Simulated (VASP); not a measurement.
A run of VASP 6.6.1 is set up as follows.

POSCAR

```
CoPtO2
1.0
    1.3977550000      2.4973680000     -0.1258630000
   -1.3917930000      2.4939260000     -0.0869580000
   -0.0834890000     -1.9211710000      6.0874020000
Pt Co O
1 1 2
Direct
    0.0589330000      0.9636730000      0.0179970000
    0.5354930000      0.6144900000      0.5130780000
    0.0914140000      0.1190830000      0.3851790000
    0.8927290000      0.9264120000      0.6459150000
```

Contents of INCAR.step1:

```
PREC = Accurate ; ENCUT = 520
ISMEAR = 1 ; SIGMA = 0.0788
LREAL = False ; LASPH = True
NELM = 150 ; ISPIN = 2
MAGMOM = 0.05 0.01 -0.01 0.01 ; LMAXMIX = 4
LDAU = True ; LDAUTYPE = 2
LDAUL = -1 2 -1 ; LDAUU = 0 5.72 0
LDAUJ = 0 0 0 ; NBANDS = 28
GGA = PE ; ALGO = Normal
EDIFF = 1E-4 ; LWAVE = True
LCHARG = False
```

INCAR.step2

```
PREC = Accurate ; ENCUT = 520
EDIFF = 1E-7 ; ISMEAR = 1
SIGMA = 0.0788 ; LREAL = False
LASPH = True ; NELM = 150
ALGO = Normal ; ISIF = 2
LWAVE = False ; LCHARG = True
ISPIN = 2 ; MAGMOM = 0.05 0.01 -0.01 0.01
LORBIT = 11 ; LMAXMIX = 4
LDAU = True ; LDAUTYPE = 2
LDAUL = -1 2 -1 ; LDAUU = 0 5.72 0
LDAUJ = 0 0 0 ; LDAUPRINT = 1
METAGGA = R2SCAN ; LMIXTAU = True
LELF = True ; LVHAR = True
NBANDS = 28 ; ISTART = 1
```

KPOINTS

```
Automatic mesh
0
Gamma
  7 7 3
  0 0.5 0.5
```

Potentials or basis: VASP PAW PBE potentials, release 64 (Pt, Co, O).

Launch:

```bash
$ cat potpaw_PBE.64/Pt/POTCAR potpaw_PBE.64/Co/POTCAR potpaw_PBE.64/O/POTCAR > POTCAR
$ cp INCAR.step1 INCAR
$ mpirun -np 1 vasp_std > vasp.out
$ cp INCAR.step2 INCAR
$ mpirun -np 1 vasp_std > vasp.out
```

Question: Estimate the site moments.

Answer: Pt +0.06; Co +0.01; O +0.00, -0.00 μB.

Question: Predict the largest force.

Answer: 12.484 eV/Å.

Question: Predict the pressure.

Answer: 29.2 GPa.

Question: What does it give for the net moment?

Answer: 0.07 μB per cell.

Forces in eV/Å, atoms in the order of the input:
```
Pt   -0.864  -0.047  -0.169
Co    4.551 -11.254   2.911
O    -4.021   5.117  -9.539
O     0.333   6.185   6.796
```

Caveat: the k points lie up to 0.38 Å⁻¹ apart; the PAW data sets were made with another functional, which shifts forces and pressure a little. The state reached can hang on the start; a lower one may exist.

Run time: the r2SCAN+U single point behind this (4 atoms in its input) took 9.7 min of wall time on one MPI rank of Intel Xeon 6975P-C (Granite Rapids). The host was shared, so the time is rough.
